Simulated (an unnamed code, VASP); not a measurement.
Two plane-wave programs on Ga2AsP

Contents of INCAR:

```
PREC = Accurate ; ENCUT = 500
EDIFF = 1E-7 ; ISMEAR = 0
SIGMA = 0.02 ; LREAL = False
LASPH = True ; NELM = 120
ALGO = Normal ; ISIF = 3
LWAVE = False ; LCHARG = False
GGA = PS ; IBRION = 2
NSW = 70 ; EDIFFG = -0.005
GGA_COMPAT = False ; NELMIN = 4
```

Contents of KPOINTS:

```
Automatic mesh
0
Gamma
  9 9 9
```

POSCAR

```
Ga2AsP
1.0
    1.9881860892      1.1478797738      6.4973822958
   -1.9881860892      1.1478797738      6.4973822958
    0.0000000000     -2.2957595476      6.4973822958
Ga P As
2 1 1
Direct
    0.9974622476      0.9974622476      0.9974622476
    0.5026286533      0.5026286533      0.5026286533
    0.6250516901      0.6250516901      0.6250516901
    0.1248573990      0.1248573990      0.1248573990
```

Input for the unnamed code:

```yaml
crystal:
  lattice:
    - [1.9881860892, 1.1478797738, 6.4973822958]
    - [-1.9881860892, 1.1478797738, 6.4973822958]
    - [0.0, -2.2957595476, 6.4973822958]
  atoms:
    - { symbol: Ga, position: [0.9974622476, 0.9974622476, 0.9974622476] }
    - { symbol: Ga, position: [0.5026286533, 0.5026286533, 0.5026286533] }
    - { symbol: P, position: [0.6250516901, 0.6250516901, 0.6250516901] }
    - { symbol: As, position: [0.124857399, 0.124857399, 0.124857399] }
basis:
  ecutwfc: 420
kpoints:
  mp_grid: { grid: [9, 9, 9] }
hamiltonian:
  xc: pbesol
scf:
  occupations: { method: gaussian, width: 0.02 }
output:
  forces: true
  stress: true
  eigenvalues: true
relax:
  adjacent_minimum: "off"
  f_tol: 0.005
  max_steps: 50
  cell: { stress_tol: 0.05 }
```

Alike in both runs: task relaxation of cell and atoms; functional PBEsol; k mesh 9 × 9 × 9; occupations gaussian, width 0.02 eV; no spin polarisation.

|  | VASP | unnamed code |
| --- | --- | --- |
| version | VASP 6.6.1 | unnamed code |
| potentials or method | VASP PAW PBE potentials, release 64 (Ga_d, P, As) | scalar-relativistic, plane waves, PAW |
| plane-wave cutoff (eV) | 500 | 420 |
| valence electrons in the cell | 36 | 46 |

VASP gave:

```
gap on the k mesh at the Fermi level, each at its own relaxed structure (eV)  : 0.95
relaxed volume (Å³/atom)                                                      : 21.37
relaxed length of the cell vector where the two differ most in proportion (Å) : 6.799
```

**Question.** Which values does the unnamed code return?

**Answer.** gap on the k mesh at the Fermi level, each at its own relaxed structure (eV): 0.96; relaxed volume (Å³/atom): 21.34; relaxed length of the cell vector where the two differ most in proportion (Å): 6.797.

VASP's potentials were made for PBE, not for PBEsol. VASP's potentials hold 36 valence electrons a cell and the unnamed code's 46, so a difference there can come from the potentials and not from the codes.

Cost of the runs:

|  | unnamed code | VASP |
| --- | --- | --- |
| wall time | 116 s | not given |
| run on | 1 thread | 1 core |
| processor | Arm Neoverse V1 | virtual AMD Turin |
| launch command | `dft run input.yaml --threads 1 --pin off --max-ram 2560MiB --backend cpu --events-out ev --progress --plain --runs-dir out` | `mpirun -np 1 vasp_std > vasp.out` |

Each time is that of a single run on a host shared with other jobs, which can slow it. The unnamed code's time covers its whole relaxation, of 5 steps. The unnamed code was a development build.
